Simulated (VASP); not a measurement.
# SiO2 (P1) in VASP: a series of runs, part 2 of 2

VASP 6.6.1. The steps go on from the part before.

### 4 Single point, PBE (dynamics (nvt langevin) at 2600 K, volume x 1.1, from the last frame before)

INCAR

```
SYSTEM = SiO2
ALGO     = Normal         ! electronic algorithm
EDIFF    = 1E-6           ! SCF threshold, eV
ENCUT    = 520            ! plane-wave cutoff, eV
GGA      = PE             ! functional
ISIF     = 2              ! what is computed and relaxed
ISMEAR   = -1             ! smearing method
LASPH    = .True.         ! aspherical terms in the spheres
LCHARG   = .False.        ! write CHGCAR
LREAL    = Auto         
LWAVE    = .False.        ! write WAVECAR
NBANDS   = 63             ! bands
NELM     = 100            ! most SCF steps
PREC     = Accurate       ! precision mode
SIGMA    = 0.2241         ! smearing width, eV
```

KPOINTS

```
Automatic mesh
0
Gamma
  2 2 2
  0.5 0.5 0.5
```

POSCAR

```
SiO2
1.0
    0.0000000000      3.6749172110     -3.6749172110
    7.3498344220      0.0000000000      0.0000000000
   -3.6749172110     -7.3498344220     -3.6749172110
Si O
6 12
Direct
    0.0406156996      0.4900186126      0.0005713507
    0.3060774621      0.8720714371      0.6935945820
    0.6442474385      0.1701360777      0.3223805958
    0.7826108276      0.5973077416      0.6654495488
    0.1515028234      0.9250610662      0.3298331900
    0.5309463827      0.2837398614     -0.0012588039
    0.8722682669      0.5713327801      0.8508402105
    0.3063929340      0.9232958110      0.5093100676
    0.6237552762      0.2266433370      0.1631024498
    0.1137376189      0.6914783892      0.1829697455
    0.4624096007      0.0619660218      0.8530439790
    0.7216703165      0.4034506307      0.4849944178
    0.8461435060      0.3640852995      0.0256862022
    0.0684474376      0.7192871335      0.6731398808
    0.3435811641      0.0668486715      0.3237810809
    0.3522361437      0.4572423187     -0.0082281219
    0.5710268321      0.7285918783      0.6899593980
    0.8485815655      0.0211641502      0.3321609522
```

Potentials or basis: VASP PAW PBE potentials, release 64 (Si, O).

Run with:

```console
$ cat potpaw_PBE.64/Si/POTCAR potpaw_PBE.64/O/POTCAR > POTCAR
$ mpirun -np 1 vasp_std > vasp.out
```

OUTCAR:

```text
SYSTEM = SiO2
   EDIFF = 1E-6
   ENCUT = 520
   GGA = PE
   ISIF = 2
   ISMEAR = -1
   LASPH = .True.
   LREAL = Auto
   NELM = 100
   PREC = Accurate

 ion  position               nearest neighbor table
   1  0.041  0.490  0.001-  13 1.49  10 1.64  16 1.66   7 1.71   6 2.97   6 3.04
   2  0.306  0.872  0.694-  11 1.54  14 1.59  17 1.73   8 1.85   6 3.07
   3  0.644  0.170  0.322-  18 1.54   9 1.62  12 1.69  15 1.74
   4  0.783  0.597  0.665-  17 1.47  12 1.61   7 1.69  14 1.70
   5  0.152  0.925  0.330-  15 1.47   8 1.59  10 1.65  18 1.73
   6  0.531  0.284  0.999-  11 1.58  16 1.59   9 1.64  13 1.66   1 2.97   1 3.04   2 3.07
   7  0.872  0.571  0.851-   4 1.69   1 1.71
   8  0.306  0.923  0.509-   5 1.59   2 1.85
   9  0.624  0.227  0.163-   3 1.62   6 1.64
  10  0.114  0.691  0.183-   1 1.64   5 1.65
  11  0.462  0.062  0.853-   2 1.54   6 1.58
  12  0.722  0.403  0.485-   4 1.61   3 1.69
  13  0.846  0.364  0.026-   1 1.49   6 1.66
  14  0.068  0.719  0.673-   2 1.59   4 1.70
  15  0.344  0.067  0.324-   5 1.47   3 1.74
  16  0.352  0.457  0.992-   6 1.59   1 1.66
  17  0.571  0.729  0.690-   4 1.47   2 1.73
  18  0.849  0.021  0.332-   3 1.54   5 1.73

  LATTYP: Found a body centered orthorhombic cell.
 ALAT       =     5.1971177604
 B/A-ratio  =     1.4142135624
 C/A-ratio  =     3.0000000000

  Lattice vectors:

 A1 = (   3.6749172110,   7.3498344220,   3.6749172110)
 A2 = (  -3.6749172110,   3.6749172110,   7.3498344220)
 A3 = (   3.6749172110,  -7.3498344220,  -3.6749172110)

Analysis of symmetry for initial positions (statically):
=====================================================================
 Subroutine PRICEL returns:
 Original cell was already a primitive cell.

 Routine SETGRP: Setting up the symmetry group for a
 body centered orthorhombic supercell.

 Subroutine GETGRP returns: Found  1 space group operations
 (whereof  1 operations were pure point group operations)
 out of a pool of  8 trial point group operations.

The static configuration has the point symmetry C_1 .

Analysis of symmetry for dynamics (positions and initial velocities):
=====================================================================
 Subroutine PRICEL returns:
 Original cell was already a primitive cell.

 Routine SETGRP: Setting up the symmetry group for a
 body centered orthorhombic supercell.

 Subroutine GETGRP returns: Found  1 space group operations
 (whereof  1 operations were pure point group operations)
 out of a pool of  8 trial point group operations.

The dynamic configuration has the point symmetry C_1 .

 Subroutine INISYM returns: Found  1 space group operations
 (whereof  1 operations are pure point group operations),
 and found     1 'primitive' translations

----------------------------------------------------------------------------------------

                                     Primitive cell

  volume of cell :     297.7789

  direct lattice vectors                    reciprocal lattice vectors
     0.000000000  3.674917211 -3.674917211     0.000000000  0.090704991 -0.181409982
     7.349834422  0.000000000  0.000000000     0.136057487 -0.045352496 -0.045352496
    -3.674917211 -7.349834422 -3.674917211     0.000000000 -0.090704991 -0.090704991

  length of vectors
[... 75 lines left out ...]
  0.250000  0.250000  0.500000      2.000000
  0.250000 -0.250000  0.250000      2.000000
 -0.250000 -0.250000  0.250000      2.000000
 -0.250000  0.250000  0.000000      2.000000
   k-points           NKPTS =      8   k-points in BZ     NKDIM =      8   number of bands    NBANDS=     63
   number of dos      NEDOS =    301   number of ions     NIONS =     18
   total plane-waves  NPLWV = 156800
   dimension x,y,z NGX =    40 NGY =   56 NGZ =   70
   dimension x,y,z NGXF=    80 NGYF=  112 NGZF=  140
   ions per type =               6  12
   NGX,Y,Z   is equivalent  to a cutoff of  12.80, 12.67, 12.93 a.u.
   NGXF,Y,Z  is equivalent  to a cutoff of  25.59, 25.33, 25.86 a.u.
 SYSTEM =  SiO2
   PREC   = accura    normal or accurate (medium, high low for compatibility)
   ISTART =      0    job   : 0-new  1-cont  2-samecut
   ICHARG =      2    charge: 1-file 2-atom 10-const
   ISPIN  =      1    spin polarized calculation?
   LNONCOLLINEAR =      F non collinear calculations
   LSORBIT =      F    spin-orbit coupling
   LASPH  =      T    aspherical Exc in radial PAW
   ENCUT  =  520.0 eV  38.22 Ry    6.18 a.u.   9.66 13.67 16.74*2*pi/ulx,y,z
   NELM   =    100;   NELMIN=  2; NELMDL= -5     # of ELM steps
   EDIFF  = 0.1E-05   stopping-criterion for ELM
   LREAL  =      T    real-space projection
   EDIFFG = 0.1E-04   stopping-criterion for IOM
   NSW    =      0    number of steps for IOM
   IBRION =     -1    ionic relax: 0-MD 1-quasi-New 2-CG
   NFREE  =      0    steps in history (QN), initial steepest desc. (CG)
   ISIF   =      2    stress and relaxation
   ISYM   =      2    0-nonsym 1-usesym 2-fastsym
   POTIM  = 0.5000    time-step for ionic-motion
   TEBEG  =    0.0;   TEEND  =   0.0 temperature during run
   PSTRESS=    0.0 pullay stress
   NELECT =      96.0000    total number of electrons
   NUPDOWN=      -1.0000    fix difference up-down
   EMIN   =  10.00;   EMAX   =-10.00  energy-range for DOS
   EFERMI =   0.00;   METHOD = LEGACY
   ISMEAR =    -1;   SIGMA  =   0.22  broadening in eV -4-tet -1-fermi 0-gaus
   EFERMI_NEDOS =   21; number of points for ismear=-14 and -15
   IALGO  =     38    algorithm
   IMIX   =      4    mixing-type and parameters
     AMIX     =   0.40;   BMIX     =  1.00
     AMIX_MAG =   1.60;   BMIX_MAG =  1.00
  volume/ion in A,a.u.               =      16.54       111.64
  Fermi-wavevector in a.u.,A,eV,Ry     =   1.122537  2.121287 17.144551  1.260089
  Thomas-Fermi vector in A             =   2.259197
   LORBIT       =      0    0 simple, 1 ext, 2 COOP (PROOUT), +10 PAW based schemes
   GGA     = PE    functional components
   LHFCALC =     F    Hartree Fock is set to
   AEXX    =    0.0000 exact exchange contribution
   IVDW    =     0    specifies the selected vdW correction
   LEPSILON=     F    determine dielectric tensor
   LRPA    =     F    only Hartree local field effects (RPA)
 non-spin polarized calculation
  energy-cutoff  :      520.00
  volume of cell :      297.78
 maximum number of plane-waves:      8028
 NGX is ok and might be reduce to    40
   NGX = 19   NGY = 27   NGZ = 33

 number of electron      95.9999993 magnetization

 Free energy of the ion-electron system (eV)
  ---------------------------------------------------
  ext. energy  EPLUGINS =         0.00000000
  ---------------------------------------------------
  free energy    TOTEN  =      -137.57445025 eV

  energy without entropy =     -137.57430790  energy(sigma->0) =     -137.57437908

 E-fermi :   2.2477     XC(G=0):  -7.6705

 val. band max:       -0.2897576661   @ k =  -0.2500   0.2500   0.0000
 cond. band min:       4.6684447658   @ k =  -0.2500  -0.2500   0.2500
 fundamental gap:      4.9582024318
 Fermi energy:         2.2476619074

 k-point     1 :       0.2500    0.2500    0.2500
  band No.  band energies     occupation
      1     -20.5603      2.00000
      2     -19.9215      2.00000
      3     -19.4822      2.00000
      4     -19.3316      2.00000
      5     -19.0447      2.00000
      6     -18.5891      2.00000
[... 493 lines left out ...]
     59       8.6448      0.00000
     60       8.9342      0.00000
 [bands above 60 left out]

------------------------ aborting loop because EDIFF is reached ----------------------------------------

  FORCE on cell =-STRESS in cart. coord.  units (eV):
  Direction    XX          YY          ZZ          XY          YZ          ZX
  --------------------------------------------------------------------------------------
  -------------------------------------------------------------------------------------
  Total        9.9553110      3.9357727      4.4290853     -1.8124023     -3.1173922     -5.6253866
  in kB       53.5638129     21.1761333     23.8303652     -9.7514964    -16.7728978    -30.2669758
  external PRESSURE =      32.8567705 kB  Pullay stress =       0.0000000 kB

 VOLUME and BASIS-vectors are now :
 -----------------------------------------------------------------------------
  energy-cutoff  :      520.00
  volume of cell :      297.78
      direct lattice vectors                 reciprocal lattice vectors
     0.000000000  3.674917211 -3.674917211     0.000000000  0.090704991 -0.181409982
     7.349834422  0.000000000  0.000000000     0.136057487 -0.045352496 -0.045352496
    -3.674917211 -7.349834422 -3.674917211     0.000000000 -0.090704991 -0.090704991

 POSITION                                       TOTAL-FORCE (eV/Angst)
 -----------------------------------------------------------------------------------
      3.59946      0.14506     -0.15136         7.721132      1.599367     -1.102943
      3.86068     -3.97300     -3.67371        -2.033078      6.842498      1.854537
      0.06575     -0.00189     -3.55228         2.529151     -3.202311      1.887059
      1.94464     -2.01491     -5.32150        -3.412948      3.126276     -4.814720
      5.58694     -1.86746     -1.76887        -4.805740     -3.057725      4.063921
     -1.58485     -5.38940     -5.62148        -1.201979      0.075789     -4.163353
[... 10 lines left out ...]
      2.81949     -2.97261     -4.63402         4.777495     -4.511001      4.472399
     -1.06511      0.67714     -4.33913        -2.725791      2.199670     -2.299660
 -----------------------------------------------------------------------------------
    total drift:                               -0.008681     -0.023623      0.017693

  FREE ENERGIE OF THE ION-ELECTRON SYSTEM (eV)
  ---------------------------------------------------
  free  energy   TOTEN  =      -137.5744502518 eV

  energy  without entropy=     -137.5743078992  energy(sigma->0) =     -137.57437908
```

Run time: 6.5 min. Hardware: 1 thread of Intel Xeon Platinum 8259CL at 2.50GHz (Skylake/Cascade Lake), shared host; peak memory 0.4 GiB.

What came out:

* Free energy: -137.5745 eV
* Pressure: 3.3 GPa
* Largest force: 9.940 eV/Å
* Band gap on the k mesh: 4.96 eV, indirect (least direct gap 4.97 eV)

Forces in eV/Å, atoms in the order of the input:
```
Si   7.721  1.599 -1.103
Si  -2.033  6.842  1.855
Si   2.529 -3.202  1.887
Si  -3.413  3.126 -4.815
Si  -4.806 -3.058  4.064
Si  -1.202  0.076 -4.163
O   -1.700  1.105 -0.563
O   -2.930 -4.620 -1.853
O   -0.062 -1.350  0.950
O    1.360 -0.781 -0.339
O    1.447 -1.094  0.395
O   -1.745  0.371  0.652
O   -3.997 -1.495  2.950
O    0.655 -0.855  0.463
O    7.054  5.860 -3.834
O   -0.931 -0.214  1.282
O    4.777 -4.511  4.472
O   -2.726  2.200 -2.300
```

Caveat: the k points lie up to 0.64 Å⁻¹ apart; forces of over 1 eV/Å act on the atoms, so gaps and moduli don't describe the material at rest. A k mesh can miss the band edges.
